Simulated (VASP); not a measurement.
# B16P16H (a cell with a defect) in VASP: single point with PBE

Aim: the single point of B16P16H (a cell with a defect) with PBE.

All numbers are computed with VASP 6.6.1; they aren't measurements. Logs are shortened: lines on timing, memory, paths and dates and some standing lists are left out, and cuts for length are marked.

### 1 The cell of the first run

The cell holds a defect, 33 atoms: a = 7.878 Å, b = 7.878 Å, c = 7.878 Å, α = 109.47°, β = 109.47°, γ = 109.47°.

### 2 Single point, PBE (with an interstitial atom, then relaxed in part)

INCAR

```
SYSTEM = B16P16H
PREC = Accurate
ENCUT = 520
EDIFF = 1E-7
ISMEAR = 0
SIGMA = 0.01
LREAL = Auto
LASPH = .TRUE.
NELM = 60
ALGO = Normal
ISIF = 2
LWAVE = .FALSE.
LCHARG = .FALSE.
GGA = PE
NELECT = 128.0
NBANDS = 86
```

KPOINTS

```
Automatic mesh
0
Gamma
  2 2 2
  0.5 0.5 0.5
```

POSCAR

```
B16P16H
1.0
   -4.5481927936     -4.5481927936      4.5481927936
    4.5481927936      4.5481927936      4.5481927936
   -4.5481927936      4.5481927936     -4.5481927936
B P H
16 16 1
Direct
    0.2567012399      0.5101025437      0.2623359775
    0.5018810933      0.5063001107      0.0039660453
    0.2517770418      0.7545793706      0.0025273969
    0.7508658703      0.5041311302      0.7520833535
    0.5027804412      0.7567478171      0.7553816627
    0.2511218805      0.0046804115      0.7527727565
    0.0012759204      0.5083098303      0.4983978169
    0.7515417831      0.7548867963      0.5029199386
    0.5008559503      0.0057617761      0.5033978630
    0.2526817283      0.2557270924      0.5024851799
    0.0013200661      0.7554916521      0.2522222265
    0.7497184356      0.0041540305      0.2506908558
    0.4996397609      0.2552496970      0.2540404363
    0.0012715702     -0.0003512768      0.0014469826
    0.7458648703      0.2547150365      0.0075044069
    0.0012431852      0.2544729706      0.7172967604
    0.0014198727      0.2547518512      0.0416618567
    0.2565095857      0.2556025202      0.7525324408
    0.0013774368      0.5123954013      0.7459698361
    0.5010925695      0.2550189247      0.5028317988
    0.2541110998      0.5080545462      0.5089221223
    0.0013366224      0.7573657995      0.5015481824
    0.7482499842      0.2552154433      0.2562972067
    0.5014798587      0.5046700732      0.2533128259
    0.2503497360      0.7550182445      0.2527951847
    0.0012805825      0.0053333957      0.2547746546
    0.7522885258      0.5059447008      0.0038382387
    0.5013879364      0.7550990030      0.0027682328
    0.2527993493      0.0053904923      0.0032100571
    0.7497525114      0.7538927634      0.7516554627
    0.5012619518      0.0045642635      0.7532313645
    0.7460708323      0.0002331422      0.4967829555
   -0.0048148841      0.3254416694     -0.1137355187
```

Potentials or basis: VASP PAW PBE potentials, release 64 (B, P, H).

On the command line:

```
cat potpaw_PBE.64/B/POTCAR potpaw_PBE.64/P/POTCAR potpaw_PBE.64/H/POTCAR > POTCAR
mpirun -np 1 vasp_std > vasp.out
```

OUTCAR:

```text
SYSTEM = B16P16H
   PREC = Accurate
   ENCUT = 520
   EDIFF = 1E-7
   ISMEAR = 0
   LREAL = Auto
   LASPH = .TRUE.
   NELM = 60
   ISIF = 2
   GGA = PE
   NELECT = 128.0

 ion  position               nearest neighbor table
   1  0.257  0.510  0.262-  17 1.94  21 1.95  24 1.97  25 1.97
   2  0.502  0.506  0.004-  18 1.96  28 1.96  24 1.97  27 1.97
   3  0.252  0.755  0.003-  28 1.96  19 1.97  29 1.97  25 1.97
   4  0.751  0.504  0.752-  20 1.96  19 1.97  30 1.97  27 1.97
   5  0.503  0.757  0.755-  21 1.95  28 1.96  31 1.96  30 1.96
   6  0.251  0.005  0.753-  18 1.96  22 1.97  29 1.97  31 1.97
   7  0.001  0.508  0.498-  19 1.94  22 1.95  21 1.97  23 1.97
   8  0.752  0.755  0.503-  32 1.96  22 1.97  30 1.97  24 1.97
   9  0.501  0.006  0.503-  32 1.96  20 1.96  31 1.97  25 1.97
  10  0.253  0.256  0.502-  20 1.96  18 1.96  21 1.97  26 1.97
  11  0.001  0.755  0.252-  22 1.96  27 1.96  25 1.96  26 1.96
  12  0.750  0.004  0.251-  28 1.96  32 1.96  23 1.97  26 1.97
  13  0.500  0.255  0.254-  23 1.95  20 1.96  24 1.96  29 1.96
  14  0.001  1.000  0.001-  17 1.93  30 1.96  29 1.96  26 1.98
  15  0.746  0.255  0.008-  17 1.94  23 1.95  31 1.97  27 1.97
  16  0.001  0.254  0.717-  33 1.28  18 1.93  32 1.93  19 1.97  17 2.55
  17  0.001  0.255  0.042-  33 1.50  14 1.93   1 1.94  15 1.94  16 2.55
  18  0.257  0.256  0.753-  16 1.93  10 1.96   2 1.96   6 1.96
  19  0.001  0.512  0.746-   7 1.94  16 1.97   3 1.97   4 1.97
  20  0.501  0.255  0.503-  13 1.96  10 1.96   9 1.96   4 1.96
  21  0.254  0.508  0.509-   5 1.95   1 1.95   7 1.97  10 1.97
  22  0.001  0.757  0.502-   7 1.95  11 1.96   8 1.97   6 1.97
  23  0.748  0.255  0.256-  15 1.95  13 1.95   7 1.97  12 1.97
  24  0.501  0.505  0.253-  13 1.96   1 1.97   8 1.97   2 1.97
  25  0.250  0.755  0.253-  11 1.96   1 1.97   3 1.97   9 1.97
  26  0.001  0.005  0.255-  11 1.96  12 1.97  10 1.97  14 1.98
  27  0.752  0.506  0.004-  11 1.96  15 1.97   2 1.97   4 1.97
  28  0.501  0.755  0.003-   5 1.96  12 1.96   3 1.96   2 1.96
  29  0.253  0.005  0.003-  14 1.96  13 1.96   6 1.97   3 1.97
  30  0.750  0.754  0.752-  14 1.96   5 1.96   8 1.97   4 1.97
  31  0.501  0.005  0.753-   5 1.96  15 1.97   6 1.97   9 1.97
  32  0.746  0.000  0.497-  16 1.93  12 1.96   8 1.96   9 1.96
  33  0.995  0.325  0.886-  16 1.28  17 1.50

  LATTYP: Found a body centered cubic cell.
 ALAT       =     9.0963855872

  Lattice vectors:

 A1 = (  -4.5481927936,  -4.5481927936,   4.5481927936)
 A2 = (   4.5481927936,   4.5481927936,   4.5481927936)
 A3 = (  -4.5481927936,   4.5481927936,  -4.5481927936)

Analysis of symmetry for initial positions (statically):
=====================================================================
 Subroutine PRICEL returns:
 Original cell was already a primitive cell.

 Routine SETGRP: Setting up the symmetry group for a
 body centered cubic supercell.

 Subroutine GETGRP returns: Found  1 space group operations
 (whereof  1 operations were pure point group operations)
 out of a pool of 48 trial point group operations.

The static configuration has the point symmetry C_1 .

Analysis of symmetry for dynamics (positions and initial velocities):
=====================================================================
 Subroutine PRICEL returns:
 Original cell was already a primitive cell.

 Routine SETGRP: Setting up the symmetry group for a
 body centered cubic supercell.

 Subroutine GETGRP returns: Found  1 space group operations
 (whereof  1 operations were pure point group operations)
 out of a pool of 48 trial point group operations.

The dynamic configuration has the point symmetry C_1 .

 Subroutine INISYM returns: Found  1 space group operations
 (whereof  1 operations are pure point group operations),
 and found     1 'primitive' translations

----------------------------------------------------------------------------------------

                                     Primitive cell

  volume of cell :     376.3367

  direct lattice vectors                    reciprocal lattice vectors
    -4.548192794 -4.548192794  4.548192794    -0.109933774  0.000000000  0.109933774
     4.548192794  4.548192794  4.548192794     0.000000000  0.109933774  0.109933774
    -4.548192794  4.548192794 -4.548192794    -0.109933774  0.109933774  0.000000000

  length of vectors
     7.877701001  7.877701001  7.877701001     0.155469835  0.155469835  0.155469835

  position of ions in fractional coordinates (direct lattice)
     0.256701240  0.510102544  0.262335978
     0.501881093  0.506300111  0.003966045
     0.251777042  0.754579371  0.002527397
     0.750865870  0.504131130  0.752083353
     0.502780441  0.756747817  0.755381663
     0.251121881  0.004680411  0.752772757
[... 25 lines left out ...]
     0.746070832  0.000233142  0.496782956
     0.995185116  0.325441669  0.886264481

  ion indices of the primitive-cell ions
   primitive index   ion index
                 1           1
                 2           2
                 3           3
                 4           4
                 5           5
                 6           6
[... 25 lines left out ...]
                32          32
                33          33

----------------------------------------------------------------------------------------

 KPOINTS: Automatic mesh

Automatic generation of k-mesh.
 Grid dimensions read from file:
 generate k-points for:    2    2    2

 Generating k-lattice:

  Cartesian coordinates                     Fractional coordinates (reciprocal lattice)
    -0.054966887  0.000000000  0.054966887     0.500000000  0.000000000  0.000000000
     0.000000000  0.054966887  0.054966887     0.000000000  0.500000000  0.000000000
    -0.054966887  0.054966887  0.000000000     0.000000000  0.000000000  0.500000000

  Length of vectors
     0.077734917  0.077734917  0.077734917

  Shift w.r.t. Gamma in fractional coordinates (k-lattice)
     0.500000000  0.500000000  0.500000000

 Subroutine IBZKPT returns following result:
 ===========================================

 Found      4 irreducible k-points:

 Following reciprocal coordinates:
            Coordinates               Weight
  0.250000  0.250000  0.250000      2.000000
 -0.250000  0.250000  0.250000      2.000000
  0.250000 -0.250000  0.250000      2.000000
  0.250000  0.250000 -0.250000      2.000000
   k-points           NKPTS =      4   k-points in BZ     NKDIM =      4   number of bands    NBANDS=     86
   number of dos      NEDOS =    301   number of ions     NIONS =     33
   total plane-waves  NPLWV = 216000
   dimension x,y,z NGX =    60 NGY =   60 NGZ =   60
   dimension x,y,z NGXF=   120 NGYF=  120 NGZF=  120
   ions per type =              16  16   1
   NGX,Y,Z   is equivalent  to a cutoff of  12.66, 12.66, 12.66 a.u.
   NGXF,Y,Z  is equivalent  to a cutoff of  25.32, 25.32, 25.32 a.u.
 SYSTEM =  B16P16H
   PREC   = accura    normal or accurate (medium, high low for compatibility)
   ISTART =      0    job   : 0-new  1-cont  2-samecut
   ICHARG =      2    charge: 1-file 2-atom 10-const
   ISPIN  =      1    spin polarized calculation?
   LNONCOLLINEAR =      F non collinear calculations
   LSORBIT =      F    spin-orbit coupling
   LASPH  =      T    aspherical Exc in radial PAW
   ENCUT  =  520.0 eV  38.22 Ry    6.18 a.u.  14.65 14.65 14.65*2*pi/ulx,y,z
   NELM   =     60;   NELMIN=  2; NELMDL= -5     # of ELM steps
   EDIFF  = 0.1E-06   stopping-criterion for ELM
   LREAL  =      T    real-space projection
   EDIFFG = 0.1E-05   stopping-criterion for IOM
   NSW    =      0    number of steps for IOM
   IBRION =     -1    ionic relax: 0-MD 1-quasi-New 2-CG
   NFREE  =      0    steps in history (QN), initial steepest desc. (CG)
   ISIF   =      2    stress and relaxation
   ISYM   =      2    0-nonsym 1-usesym 2-fastsym
   POTIM  = 0.5000    time-step for ionic-motion
   TEBEG  =    0.0;   TEEND  =   0.0 temperature during run
   PSTRESS=    0.0 pullay stress
   NELECT =     128.0000    total number of electrons
   NUPDOWN=      -1.0000    fix difference up-down
   EMIN   =  10.00;   EMAX   =-10.00  energy-range for DOS
   EFERMI =   0.00;   METHOD = LEGACY
   ISMEAR =     0;   SIGMA  =   0.01  broadening in eV -4-tet -1-fermi 0-gaus
   EFERMI_NEDOS =   21; number of points for ismear=-14 and -15
   IALGO  =     38    algorithm
   IMIX   =      4    mixing-type and parameters
     AMIX     =   0.40;   BMIX     =  1.00
     AMIX_MAG =   1.60;   BMIX_MAG =  1.00
  volume/ion in A,a.u.               =      11.40        76.96
  Fermi-wavevector in a.u.,A,eV,Ry     =   1.142754  2.159491 17.767657  1.305886
  Thomas-Fermi vector in A             =   2.279451
   LORBIT       =      0    0 simple, 1 ext, 2 COOP (PROOUT), +10 PAW based schemes
   GGA     = PE    functional components
   LHFCALC =     F    Hartree Fock is set to
   AEXX    =    0.0000 exact exchange contribution
   IVDW    =     0    specifies the selected vdW correction
   LEPSILON=     F    determine dielectric tensor
   LRPA    =     F    only Hartree local field effects (RPA)
 non-spin polarized calculation
 Gauss-broadening in eV      SIGMA  =   0.01
  energy-cutoff  :      520.00
  volume of cell :      376.34
 maximum number of plane-waves:     10168
 NGX is ok and might be reduce to    60

 number of electron     127.9999997 magnetization

 Free energy of the ion-electron system (eV)
  ---------------------------------------------------
  ext. energy  EPLUGINS =         0.00000000
  ---------------------------------------------------
  free energy    TOTEN  =      -215.90361160 eV

  energy without entropy =     -215.90361160  energy(sigma->0) =     -215.90361160

 E-fermi :   6.3912     XC(G=0): -10.8674

 val. band max:        6.3233628172   @ k =   0.2500   0.2500   0.2500
 cond. band min:       8.2828766916   @ k =  -0.2500   0.2500   0.2500
 fundamental gap:      1.9595138744
 Fermi energy:         6.3911565842

 k-point     1 :       0.2500    0.2500    0.2500
  band No.  band energies     occupation
      1      -7.3557      2.00000
      2      -6.9914      2.00000
      3      -6.8901      2.00000
      4      -6.8815      2.00000
      5      -5.0344      2.00000
      6      -4.6127      2.00000
[... 68 lines left out ...]
     75      10.0407      0.00000
     76      10.1554      0.00000

 k-point     2 :      -0.2500    0.2500    0.2500
  band No.  band energies     occupation
      1      -7.7859      2.00000
      2      -6.5765      2.00000
      3      -6.3493      2.00000
      4      -6.1769      2.00000
      5      -6.1519      2.00000
      6      -5.2896      2.00000
[... 68 lines left out ...]
     75      10.9828      0.00000
     76      11.0275      0.00000

 k-point     3 :       0.2500   -0.2500    0.2500
  band No.  band energies     occupation
      1      -7.7827      2.00000
      2      -6.6209      2.00000
      3      -6.2965      2.00000
      4      -6.1789      2.00000
      5      -6.1648      2.00000
      6      -5.2505      2.00000
[... 68 lines left out ...]
     75      10.9030      0.00000
     76      11.1623      0.00000

 k-point     4 :       0.2500    0.2500   -0.2500
  band No.  band energies     occupation
      1      -7.7829      2.00000
      2      -6.6182      2.00000
      3      -6.2990      2.00000
      4      -6.1782      2.00000
      5      -6.1656      2.00000
      6      -5.2515      2.00000
[... 68 lines left out ...]
     75      10.8967      0.00000
     76      11.1662      0.00000
 [bands above 76 left out]

------------------------ aborting loop because EDIFF is reached ----------------------------------------

  FORCE on cell =-STRESS in cart. coord.  units (eV):
  Direction    XX          YY          ZZ          XY          YZ          ZX
  --------------------------------------------------------------------------------------
  -------------------------------------------------------------------------------------
  Total       -6.1478580     -6.0573253     -6.1072217     -2.5502998     -2.5331410      2.3072953
  in kB      -26.1732603    -25.7878357    -26.0002592    -10.8573849    -10.7843346      9.8228425
  external PRESSURE =     -25.9871184 kB  Pullay stress =       0.0000000 kB

 VOLUME and BASIS-vectors are now :
 -----------------------------------------------------------------------------
  energy-cutoff  :      520.00
  volume of cell :      376.34
      direct lattice vectors                 reciprocal lattice vectors
    -4.548192794 -4.548192794  4.548192794    -0.109933774  0.000000000  0.109933774
     4.548192794  4.548192794  4.548192794     0.000000000  0.109933774  0.109933774
    -4.548192794  4.548192794 -4.548192794    -0.109933774  0.109933774  0.000000000

 POSITION                                       TOTAL-FORCE (eV/Angst)
 -----------------------------------------------------------------------------------
     -0.04064      2.34567      2.29442        -0.006086      0.004128      0.001562
      0.00206      0.03814      4.56736         0.000154     -0.001007      0.000596
      2.27535      2.29834      4.56561        -0.001171     -0.001698     -0.000350
     -4.54282      2.29842      2.28735         0.000606     -0.002409     -0.001334
     -2.28053      4.59071      2.29296        -0.000349     -0.001983     -0.001945
     -4.54462      2.30289     -2.26032         0.000045     -0.003512     -0.001781
[... 25 lines left out ...]
     -5.65168     -1.13275      1.13487         0.002781      0.003898      0.007424
     -7.07702      0.98478      1.97556        -0.027958      0.019683     -0.025256
 -----------------------------------------------------------------------------------
    total drift:                                0.015389      0.011658      0.006329

  FREE ENERGIE OF THE ION-ELECTRON SYSTEM (eV)
  ---------------------------------------------------
  free  energy   TOTEN  =      -215.9036115997 eV

  energy  without entropy=     -215.9036115997  energy(sigma->0) =     -215.90361160
```

Wall time 2.2 min (1 thread of Intel Xeon 6975P-C (Granite Rapids), shared host); peak memory 0.5 GiB.

Results:

```
Free energy   : -215.9036 eV
Largest force : 0.043 eV/Å
```

Forces in eV/Å, atoms in the order of the input:
```
B   -0.006  0.004  0.002
B    0.000 -0.001  0.001
B   -0.001 -0.002  0.000
B    0.001 -0.002 -0.001
B    0.000 -0.002 -0.002
B    0.000 -0.004 -0.002
B   -0.001  0.000 -0.001
B   -0.001 -0.003  0.000
B    0.000 -0.002 -0.001
B   -0.002 -0.002  0.001
B    0.000  0.000 -0.001
B    0.000 -0.002 -0.002
B   -0.002 -0.002  0.000
B    0.000 -0.002 -0.003
B    0.001  0.004 -0.005
B    0.003 -0.022  0.003
P    0.028 -0.010  0.027
P    0.007  0.003  0.004
P   -0.004 -0.006 -0.003
P    0.001  0.003  0.000
P    0.001  0.002  0.000
P    0.001 -0.003 -0.001
P    0.001  0.000  0.002
P    0.002  0.004 -0.001
P   -0.002  0.002 -0.001
P    0.000  0.004 -0.001
P   -0.001  0.002 -0.001
P    0.000  0.002  0.002
P    0.002  0.003  0.000
P   -0.001  0.005  0.001
P   -0.001  0.004  0.002
P    0.003  0.004  0.007
H   -0.028  0.020 -0.025
```

Caveat: the cell carries a net charge on a neutralising background, which shifts energy and pressure; the cell differs from its parent crystal (with an interstitial atom, then relaxed in part); the cell is charged against a uniform background, so pressure and absolute levels hang on convention.
